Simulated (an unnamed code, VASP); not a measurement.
# YN in VASP and in the unnamed code

Contents of INCAR:

```
PREC = Accurate
ENCUT = 600
EDIFF = 1E-6
ISMEAR = 0
SIGMA = 0.1
LREAL = False
LASPH = True
NELM = 120
ALGO = Normal
ISIF = 2
LWAVE = False
LCHARG = False
GGA = PE
NBANDS = 15
GGA_COMPAT = False
```

The input KPOINTS:

```
Automatic mesh
0
Gamma
  6 6 6
```

The input POSCAR:

```
YN
1.0
    0.0000000000      2.6085718107      2.6085718107
    2.6085718107      0.0000000000      2.6085718107
    2.6085718107      2.6085718107      0.0000000000
Y N
1 1
Direct
    0.0000000000      0.0000000000      0.0000000000
    0.7500000000      0.7500000000      0.7500000000
```

Input for the unnamed code:

```yaml
crystal:
  lattice:
    - [0.0, 2.6085718107, 2.6085718107]
    - [2.6085718107, 0.0, 2.6085718107]
    - [2.6085718107, 2.6085718107, 0.0]
  atoms:
    - { symbol: "Y", position: [0.0, 0.0, 0.0] }
    - { symbol: "N", position: [0.75, 0.75, 0.75] }
basis: {}
kpoints:
  mp_grid: { grid: [6, 6, 6] }
hamiltonian:
  xc: pbe
scf:
  occupations: { method: gaussian, width: 0.1 }
  lower_state_search: "off"
  max_iter: 40
output:
  forces: true
  stress: true
  eigenvalues: true
```

Alike in both runs: task single point; functional PBE; k mesh 6 × 6 × 6; occupations gaussian, width 0.1 eV; no spin polarisation.

|  | VASP | unnamed code |
| --- | --- | --- |
| version | VASP 6.6.1 | unnamed code |
| potentials or method | VASP PAW PBE potentials, release 64 (Y_sv, N) | scalar-relativistic, plane waves, PAW |
| plane-wave cutoff (eV) | 600 | 420 |
| valence electrons in the cell | 16 | 16 |

```tsv
	VASP	unnamed code	unnamed code less VASP
gap on the k mesh at the Fermi level (eV)	2.14	2.16	+0.015
least direct gap on the mesh (eV)	2.26	2.26	+0.003
pressure (GPa)	4.0	4.2	+0.26
```

With one functional, cell and mesh, what is left measures potentials, basis and numerics.

Cost of the runs:

|  | VASP | unnamed code |
| --- | --- | --- |
| wall time | not given | 1.8 s |
| run on | 1 core | 1 thread |
| processor | Intel Xeon 6975P-C | not recorded |
| launch command | `mpirun -np 1 vasp_std > vasp.out` | `dft run input.yaml --threads 1 --pin off --max-ram 1331MiB --backend cpu --events-out ev --progress --plain --runs-dir out` |

Each time is that of a single run on a host shared with other jobs, which can slow it. A run may also have computed things that aren't shown. The unnamed code was a development build. These times show the scale of the cost.
